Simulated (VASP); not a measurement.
# NaTaAs3 (Pm-3m) in VASP: single point with PBE

Aim: the single point of NaTaAs3 with PBE.

Everything below comes from runs of VASP 6.6.1. Logs are shortened: lines on timing, memory, paths and dates and some standing lists are left out, and cuts for length are marked.

## (1) The cell of the first run

It takes space group Pm-3m (No. 221, cubic). Conventional cell: a = 4.740 Å, b = 4.740 Å, c = 4.740 Å, α = 90.00°, β = 90.00°, γ = 90.00°. Ta (site symmetry m-3m) has 6 As at 2.37 Å within 3.1 Å. Na (site symmetry m-3m) has 12 As at 3.35 Å and 8 Ta at 4.10 Å within 4.4 Å. Within 3.1 Å of As (site symmetry 4/mmm) lie 2 Ta at 2.37 Å.

## (2) Single point, PBE

Input file INCAR:

```
SYSTEM = NaTaAs3
ALGO     = Normal         ! electronic algorithm
EDIFF    = 1E-6           ! SCF threshold, eV
ENCUT    = 500            ! plane-wave cutoff, eV
GGA      = PE             ! functional
GGA_COMPAT= .False.      
ISIF     = 2              ! what is computed and relaxed
ISMEAR   = -1             ! smearing method
LASPH    = .True.         ! aspherical terms in the spheres
LCHARG   = .False.        ! write CHGCAR
LREAL    = .False.        ! projectors in reciprocal space
LWAVE    = .False.        ! write WAVECAR
NBANDS   = 24             ! bands
NELM     = 120            ! most SCF steps
PREC     = Accurate       ! precision mode
SIGMA    = 0.1            ! smearing width, eV
```

Input file KPOINTS:

```
k-points
0
Gamma
  7 7 7
  0 0 0
```

Input file POSCAR:

```
NaTaAs3
1.0
    4.7397790000      0.0000000000      0.0000000000
    0.0000000000      4.7397790000      0.0000000000
    0.0000000000      0.0000000000      4.7397790000
Ta Na As
1 1 3
Direct
    0.5000000000      0.5000000000      0.5000000000
    0.0000000000      0.0000000000      0.0000000000
    0.5000000000      0.5000000000      0.0000000000
    0.0000000000      0.5000000000      0.5000000000
    0.5000000000      0.0000000000      0.5000000000
```

Potentials or basis: VASP PAW PBE potentials, release 64 (Ta_pv, Na_pv, As).

Launch:

```console
> cat potpaw_PBE.64/Ta_pv/POTCAR potpaw_PBE.64/Na_pv/POTCAR potpaw_PBE.64/As/POTCAR > POTCAR
> mpirun -np 1 vasp_std > vasp.out
```

OUTCAR:

```text
SYSTEM = NaTaAs3
   EDIFF = 1E-6
   ENCUT = 500
   GGA = PE
   ISIF = 2
   ISMEAR = -1
   LASPH = .True.
   LREAL = .False.
   NELM = 120
   PREC = Accurate

 ion  position               nearest neighbor table
   1  0.500  0.500  0.500-   3 2.37   4 2.37   5 2.37   3 2.37   5 2.37   4 2.37
   2  0.000  0.000  0.000-
   3  0.500  0.500  0.000-   1 2.37   1 2.37
   4  0.000  0.500  0.500-   1 2.37   1 2.37
   5  0.500  0.000  0.500-   1 2.37   1 2.37

  LATTYP: Found a simple cubic cell.
 ALAT       =     4.7397790000

  Lattice vectors:

 A1 = (   4.7397790000,   0.0000000000,   0.0000000000)
 A2 = (   0.0000000000,   4.7397790000,   0.0000000000)
 A3 = (   0.0000000000,   0.0000000000,   4.7397790000)

Analysis of symmetry for initial positions (statically):
=====================================================================
 Subroutine PRICEL returns:
 Original cell was already a primitive cell.

 Routine SETGRP: Setting up the symmetry group for a
 simple cubic supercell.

 Subroutine GETGRP returns: Found 48 space group operations
 (whereof 48 operations were pure point group operations)
 out of a pool of 48 trial point group operations.

The static configuration has the point symmetry O_h .

Analysis of symmetry for dynamics (positions and initial velocities):
=====================================================================
 Subroutine PRICEL returns:
 Original cell was already a primitive cell.

 Routine SETGRP: Setting up the symmetry group for a
 simple cubic supercell.

 Subroutine GETGRP returns: Found 48 space group operations
 (whereof 48 operations were pure point group operations)
 out of a pool of 48 trial point group operations.

The dynamic configuration has the point symmetry O_h .

 Subroutine INISYM returns: Found 48 space group operations
 (whereof 48 operations are pure point group operations),
 and found     1 'primitive' translations

----------------------------------------------------------------------------------------

                                     Primitive cell

  volume of cell :     106.4815

  direct lattice vectors                    reciprocal lattice vectors
     4.739779000  0.000000000  0.000000000     0.210980301  0.000000000  0.000000000
[... 83 lines left out ...]
   LSORBIT =      F    spin-orbit coupling
   LASPH  =      T    aspherical Exc in radial PAW
   ENCUT  =  500.0 eV  36.75 Ry    6.06 a.u.   8.64  8.64  8.64*2*pi/ulx,y,z
   NELM   =    120;   NELMIN=  2; NELMDL= -5     # of ELM steps
   EDIFF  = 0.1E-05   stopping-criterion for ELM
   LREAL  =      F    real-space projection
   EDIFFG = 0.1E-04   stopping-criterion for IOM
   NSW    =      0    number of steps for IOM
   IBRION =     -1    ionic relax: 0-MD 1-quasi-New 2-CG
   NFREE  =      0    steps in history (QN), initial steepest desc. (CG)
   ISIF   =      2    stress and relaxation
   ISYM   =      2    0-nonsym 1-usesym 2-fastsym
   POTIM  = 0.5000    time-step for ionic-motion
   TEBEG  =    0.0;   TEEND  =   0.0 temperature during run
   PSTRESS=    0.0 pullay stress
   NELECT =      33.0000    total number of electrons
   NUPDOWN=      -1.0000    fix difference up-down
   EMIN   =  10.00;   EMAX   =-10.00  energy-range for DOS
   EFERMI =   0.00;   METHOD = LEGACY
   ISMEAR =    -1;   SIGMA  =   0.10  broadening in eV -4-tet -1-fermi 0-gaus
   EFERMI_NEDOS =   21; number of points for ismear=-14 and -15
   IALGO  =     38    algorithm
   IMIX   =      4    mixing-type and parameters
     AMIX     =   0.40;   BMIX     =  1.00
     AMIX_MAG =   1.60;   BMIX_MAG =  1.00
  volume/ion in A,a.u.               =      21.30       143.71
  Fermi-wavevector in a.u.,A,eV,Ry     =   1.107868  2.093567 16.699406  1.227372
  Thomas-Fermi vector in A             =   2.244388
   LORBIT       =      0    0 simple, 1 ext, 2 COOP (PROOUT), +10 PAW based schemes
   GGA     = PE    functional components
   LHFCALC =     F    Hartree Fock is set to
   AEXX    =    0.0000 exact exchange contribution
   IVDW    =     0    specifies the selected vdW correction
   LEPSILON=     F    determine dielectric tensor
   LRPA    =     F    only Hartree local field effects (RPA)
 non-spin polarized calculation
  energy-cutoff  :      500.00
  volume of cell :      106.48
 maximum number of plane-waves:      2726
 NGX is ok and might be reduce to    36

 number of electron      33.0000000 magnetization

 Free energy of the ion-electron system (eV)
  ---------------------------------------------------
  ext. energy  EPLUGINS =         0.00000000
  ---------------------------------------------------
  free energy    TOTEN  =       -26.32540536 eV

  energy without entropy =      -26.25482562  energy(sigma->0) =      -26.29011549

 E-fermi :   4.3100     XC(G=0):  -9.7683

 val. band max:        4.2748094657   @ k =   0.2857   0.1429   0.1429
 cond. band min:       4.3132207327   @ k =   0.1429   0.1429   0.0000
 fundamental gap:      0.0384112670
 Fermi energy:         4.3099855812

 k-point     1 :       0.0000    0.0000    0.0000
  band No.  band energies     occupation
      1     -30.0521      2.00000
      2     -30.0521      2.00000
      3     -30.0521      2.00000
      4     -20.2823      2.00000
      5     -20.2823      2.00000
      6     -20.2823      2.00000
[... 529 lines left out ...]
     23      11.6400      0.00000
     24      11.7599      0.00000

------------------------ aborting loop because EDIFF is reached ----------------------------------------

  FORCE on cell =-STRESS in cart. coord.  units (eV):
  Direction    XX          YY          ZZ          XY          YZ          ZX
  --------------------------------------------------------------------------------------
  -------------------------------------------------------------------------------------
  Total       12.2811158     12.2811158     12.2811158      0.0000000     -0.0000000      0.0000000
  in kB      184.7881565    184.7881565    184.7881565      0.0000000     -0.0000000      0.0000000
  external PRESSURE =     184.7881565 kB  Pullay stress =       0.0000000 kB

 VOLUME and BASIS-vectors are now :
 -----------------------------------------------------------------------------
  energy-cutoff  :      500.00
  volume of cell :      106.48
      direct lattice vectors                 reciprocal lattice vectors
     4.739779000  0.000000000  0.000000000     0.210980301  0.000000000  0.000000000
     0.000000000  4.739779000  0.000000000     0.000000000  0.210980301  0.000000000
     0.000000000  0.000000000  4.739779000     0.000000000  0.000000000  0.210980301

 POSITION                                       TOTAL-FORCE (eV/Angst)
 -----------------------------------------------------------------------------------
      2.36989      2.36989      2.36989         0.000000      0.000000      0.000000
      0.00000      0.00000      0.00000         0.000000      0.000000      0.000000
      2.36989      2.36989      0.00000         0.000000      0.000000      0.000000
      0.00000      2.36989      2.36989         0.000000      0.000000      0.000000
      2.36989      0.00000      2.36989         0.000000      0.000000      0.000000
 -----------------------------------------------------------------------------------
    total drift:                                0.000000      0.000000      0.000000

  FREE ENERGIE OF THE ION-ELECTRON SYSTEM (eV)
  ---------------------------------------------------
  free  energy   TOTEN  =       -26.3254053637 eV

  energy  without entropy=      -26.2548256207  energy(sigma->0) =      -26.29011549
```

Run time: 32 s. Hardware: 1 thread of Intel Xeon 8481C, shared host; peak memory 0.23 GiB.

What came out:

```
Free energy            : -26.3254 eV
Pressure               : 18.5 GPa
Band gap on the k mesh : zero (an odd number of electrons rules out a gap without spin polarisation)
```

Levels at points of the mesh, in eV from the Fermi level:
| k point | band 13 | band 14 | band 15 | band 16 | band 17 | band 18 | band 19 | band 20 | band 21 | band 22 |
| --- | --- | --- | --- | --- | --- | --- | --- | --- | --- | --- |
| (0.00, 0.00, 0.00) | -0.59 | -0.59 | -0.59 | -0.18 | -0.18 | -0.18 | 1.48 | 1.48 | 1.48 | 1.63 |

Caveat: the cell stands under pressure; spin-orbit coupling is left out, which moves the levels of the heavy elements; an odd number of electrons without spin polarisation forces a metal; a magnetic or distorted state may lie lower.

The gap in the log of VASP goes by the Fermi energy; the results here count the filled bands.